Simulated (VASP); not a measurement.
# AlN in VASP: single point with PBE+D3(BJ)

Aim: the single point of AlN with PBE+D3(BJ).

All numbers are computed with VASP 6.6.1; they aren't measurements. Logs are shortened: lines on timing, memory, paths and dates and some standing lists are left out, and cuts for length are marked.

### Step 1. The cell of the first run

The cell holds a slab with vacuum, 4 atoms: a = 3.121 Å, b = 3.121 Å, c = 17.500 Å, α = 90.00°, β = 90.00°, γ = 120.00°.

### Step 2. Single point, PBE+D3(BJ) (layers slid over each other)

INCAR reads:

```
PREC = Accurate
ENCUT = 520
EDIFF = 1E-6
ISMEAR = 0
SIGMA = 0.05
LREAL = F
LASPH = T
NELM = 120
ALGO = Normal
ISIF = 2
LWAVE = F
LCHARG = F
LDIPOL = T
IDIPOL = 3
DIPOL = 0.5 0.5 0.381
GGA = PE
IVDW = 12
NBANDS = 16
GGA_COMPAT = F
NELMDL = -8
```

KPOINTS reads:

```
regular mesh
0
Gamma
  9 9 1
```

POSCAR reads:

```
AlN
1.0
    3.1210850460      0.0000000000      0.0000000000
   -1.5605425230      2.7029389372      0.0000000000
    0.0000000000      0.0000000000     17.5000000000
Al N
2 2
Direct
    0.3333333333      0.6666666667      0.2571428571
    0.5000000000      1.3333333333      0.5057142857
    0.6666666667      0.3333333333      0.2571428571
    0.8333333333      1.0000000000      0.5057142857
```

Potentials or basis: VASP PAW PBE potentials, release 64 (Al, N).

Launch:

```sh
$ cat potpaw_PBE.64/Al/POTCAR potpaw_PBE.64/N/POTCAR > POTCAR
$ mpirun -np 1 vasp_std > vasp.out
```

OUTCAR:

```text
PREC = Accurate
   ENCUT = 520
   EDIFF = 1E-6
   ISMEAR = 0
   LREAL = F
   LASPH = T
   NELM = 120
   ISIF = 2
   GGA = PE
   IVDW = 12
   NELMDL = -8
 IVDW          = 12

 ion  position               nearest neighbor table
   1  0.333  0.667  0.257-   3 1.80   3 1.80   3 1.80
   2  0.500  0.333  0.506-   4 1.80   4 1.80   4 1.80
   3  0.667  0.333  0.257-   1 1.80   1 1.80   1 1.80
   4  0.833  0.000  0.506-   2 1.80   2 1.80   2 1.80

  LATTYP: Found a hexagonal cell.
 ALAT       =     3.1210850460
 C/A-ratio  =     5.6070243976

  Lattice vectors:

 A1 = (   3.1210850460,   0.0000000000,   0.0000000000)
 A2 = (  -1.5605425230,   2.7029389372,   0.0000000000)
 A3 = (   0.0000000000,   0.0000000000,  17.5000000000)

Analysis of symmetry for initial positions (statically):
=====================================================================
 Subroutine PRICEL returns:
 Original cell was already a primitive cell.

 Routine SETGRP: Setting up the symmetry group for a
 hexagonal supercell.

 Subroutine GETGRP returns: Found  1 space group operations
 (whereof  1 operations were pure point group operations)
 out of a pool of 24 trial point group operations.

The static configuration has the point symmetry C_1 .

Analysis of symmetry for dynamics (positions and initial velocities):
=====================================================================
 Subroutine PRICEL returns:
 Original cell was already a primitive cell.

 Routine SETGRP: Setting up the symmetry group for a
 hexagonal supercell.

 Subroutine GETGRP returns: Found  1 space group operations
 (whereof  1 operations were pure point group operations)
 out of a pool of 24 trial point group operations.

The dynamic configuration has the point symmetry C_1 .

 Subroutine INISYM returns: Found  1 space group operations
 (whereof  1 operations are pure point group operations),
 and found     1 'primitive' translations

----------------------------------------------------------------------------------------

                                     Primitive cell

  volume of cell :     147.6318

  direct lattice vectors                    reciprocal lattice vectors
     3.121085046  0.000000000  0.000000000     0.320401394  0.184983831  0.000000000
    -1.560542523  2.702938937  0.000000000     0.000000000  0.369967662  0.000000000
     0.000000000  0.000000000 17.500000000     0.000000000  0.000000000  0.057142857

  length of vectors
[... 95 lines left out ...]
   TEBEG  =    0.0;   TEEND  =   0.0 temperature during run
   PSTRESS=    0.0 pullay stress
   NELECT =      16.0000    total number of electrons
   NUPDOWN=      -1.0000    fix difference up-down
   EMIN   =  10.00;   EMAX   =-10.00  energy-range for DOS
   EFERMI =   0.00;   METHOD = LEGACY
   ISMEAR =     0;   SIGMA  =   0.05  broadening in eV -4-tet -1-fermi 0-gaus
   EFERMI_NEDOS =   21; number of points for ismear=-14 and -15
   IALGO  =     38    algorithm
   IMIX   =      4    mixing-type and parameters
     AMIX     =   0.40;   BMIX     =  1.00
     AMIX_MAG =   1.60;   BMIX_MAG =  1.00
  volume/ion in A,a.u.               =      36.91       249.07
  Fermi-wavevector in a.u.,A,eV,Ry     =   0.780527  1.474983  8.288984  0.609223
  Thomas-Fermi vector in A             =   1.883857
   LORBIT       =      0    0 simple, 1 ext, 2 COOP (PROOUT), +10 PAW based schemes
   GGA     = PE    functional components
   LHFCALC =     F    Hartree Fock is set to
   AEXX    =    0.0000 exact exchange contribution
   IVDW    =    12    specifies the selected vdW correction
   LEPSILON=     F    determine dielectric tensor
   LRPA    =     F    only Hartree local field effects (RPA)
 non-spin polarized calculation
 Gauss-broadening in eV      SIGMA  =   0.05
  energy-cutoff  :      520.00
  volume of cell :      147.63
 maximum number of plane-waves:      4006
   NGX = 11   NGY = 11   NGZ = 65

 dipolmoment           0.000000      0.000000     -0.000016 electrons x Angstroem

 number of electron      15.9999998 magnetization

 dipolmoment           0.000000      0.000000      0.001413 electrons x Angstroem

 Free energy of the ion-electron system (eV)
  ---------------------------------------------------
  ext. energy  EPLUGINS =         0.00000000
  ---------------------------------------------------
  free energy    TOTEN  =       -27.75364984 eV

  energy without entropy =      -27.75364984  energy(sigma->0) =      -27.75364984

 E-fermi :  -1.8234     XC(G=0):  -4.3389

 val. band max:       -2.0695508761   @ k =   0.3333   0.3333   0.0000
 cond. band min:       0.4460089385   @ k =   0.0000   0.0000   0.0000
 fundamental gap:      2.5155598146
 Fermi energy:        -1.8234477032

 k-point     1 :       0.0000    0.0000    0.0000
  band No.  band energies     occupation
      1     -15.8149      2.00000
      2     -15.7764      2.00000
      3      -4.6301      2.00000
      4      -4.1130      2.00000
      5      -2.8213      2.00000
      6      -2.8208      2.00000
[... 433 lines left out ...]
      3      -6.4450      2.00000
      4      -6.4060      2.00000
      5      -3.8893      2.00000
      6      -3.8592      2.00000
[... 8 lines left out ...]
     15       6.7220      0.00000
     16       7.4952      0.00000

 [... further k-points ...]

------------------------ aborting loop because EDIFF is reached ----------------------------------------

 vacuum level on the upper side and lower side of the slab       (xc-potential included)        -0.108        -0.117

 Edisp (eV)   -0.46646

 E8    (eV) :    -0.1853

  FORCE on cell =-STRESS in cart. coord.  units (eV):
  Direction    XX          YY          ZZ          XY          YZ          ZX
  --------------------------------------------------------------------------------------
  -------------------------------------------------------------------------------------
  Total      -0.08927    -0.07848    -0.44655    -0.02813    -0.02199     0.03791
  in kB      -0.96876    -0.85168    -4.84622    -0.30533    -0.23867     0.41144
  external pressure =       -2.22 kB  Pullay stress =        0.00 kB

 VOLUME and BASIS-vectors are now :
 -----------------------------------------------------------------------------
  energy-cutoff  :      520.00
  volume of cell :      147.63
      direct lattice vectors                 reciprocal lattice vectors
     3.121085046  0.000000000  0.000000000     0.320401394  0.184983831  0.000000000
    -1.560542523  2.702938937  0.000000000     0.000000000  0.369967662  0.000000000
     0.000000000  0.000000000 17.500000000     0.000000000  0.000000000  0.057142857

 POSITION                                       TOTAL-FORCE (eV/Angst)
 -----------------------------------------------------------------------------------
     -0.00000      1.80196      4.50000         0.002256      0.002740      0.090468
      1.04036      0.90098      8.85000         0.008265     -0.000711     -0.094625
      1.56054      0.90098      4.50000        -0.010990      0.002301      0.004734
      2.60090      0.00000      8.85000         0.000469     -0.004329     -0.000577
 -----------------------------------------------------------------------------------
    total drift:                                0.000031      0.000007      0.000009

  FREE ENERGIE OF THE ION-ELECTRON SYSTEM (eV)
  ---------------------------------------------------
  free  energy   TOTEN  =       -28.2201059945 eV

  energy  without entropy=      -28.2201059945  energy(sigma->0) =      -28.22010599

 vacuum level on the upper side and lower side of the slab         3.122         3.116
```

stdout:

```text
POSCAR found type information on POSCAR AlN
 POSCAR found :  2 types and       4 ions
 scaLAPACK will be used
 LDA part: xc-table for (Slater+PW92), standard interpolation
 POSCAR, INCAR and KPOINTS ok, starting setup
 FFT: planning ... GRIDC
 FFT: planning ... GRID_SOFT
 FFT: planning ... GRID
 WAVECAR not read
 entering main loop
```

Run time: 1.9 min. Hardware: 1 thread of Intel Xeon (Emerald Rapids), shared host; peak memory 0.3 GiB.

What came out:

* Free energy: -28.2201 eV
* Largest force: 0.095 eV/Å
* Band gap on the k mesh: 2.52 eV (least direct gap 3.24 eV)
* Dispersion energy per atom: -0.117 eV

Forces on the atoms (eV/Å):
```
Al   0.002  0.003  0.090
Al   0.008 -0.001 -0.095
N   -0.011  0.002  0.005
N    0.000 -0.004 -0.001
```

Levels at points of the mesh, in eV from the valence-band top:
```
           k point  band 4  band 5  band 6  band 7  band 8  band 9  band 10  band 11  band 12  band 13
(0.00, 0.00, 0.00)   -2.04   -0.75   -0.75   -0.72   -0.72    2.52     3.62     4.94     5.86     6.25
```

Caveat: the cell differs from its parent crystal (layers slid over each other).
